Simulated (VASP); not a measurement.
AlAs, 18 atoms in the cell. The cell holds a slab with vacuum, 18 atoms: a = 4.050 Å, b = 5.728 Å, c = 36.580 Å, α = 90.00°, β = 90.00°, γ = 90.00°. 

```yaml
Program: VASP 6.6.1
Task: single point
Functional: PBE
Potentials_or_basis: VASP PAW PBE potentials, release 64 (Al, As)
Cutoff: 400 eV
k_mesh: 8 × 6 × 1
Occupations: gaussian, width 0.05 eV
Spin: no spin polarisation
Dipole_correction: yes
Further_INCAR_settings: ALGO = Normal; EDIFF = 1e-06; NBANDS = 51; NELMDL = -8
```

Potentials or basis: VASP PAW PBE potentials, release 64 (Al, As).

The run is started by

```console
$ cat potpaw_PBE.64/Al/POTCAR potpaw_PBE.64/As/POTCAR > POTCAR
$ mpirun -np 1 vasp_std > vasp.out
```

Hardware: 1 thread of Intel(R) Xeon(R) Platinum 8259CL CPU @ 2.50GHz (Skylake/Cascade Lake), with other jobs on the host.

Q: How long does it take, and how much memory?

A: Run time: 22 min on 1 thread of Intel(R) Xeon(R) Platinum 8259CL CPU @ 2.50GHz (Skylake/Cascade Lake), on a shared host, peak memory 0.8 GiB. Counts: scf iterations 28, k points 20.
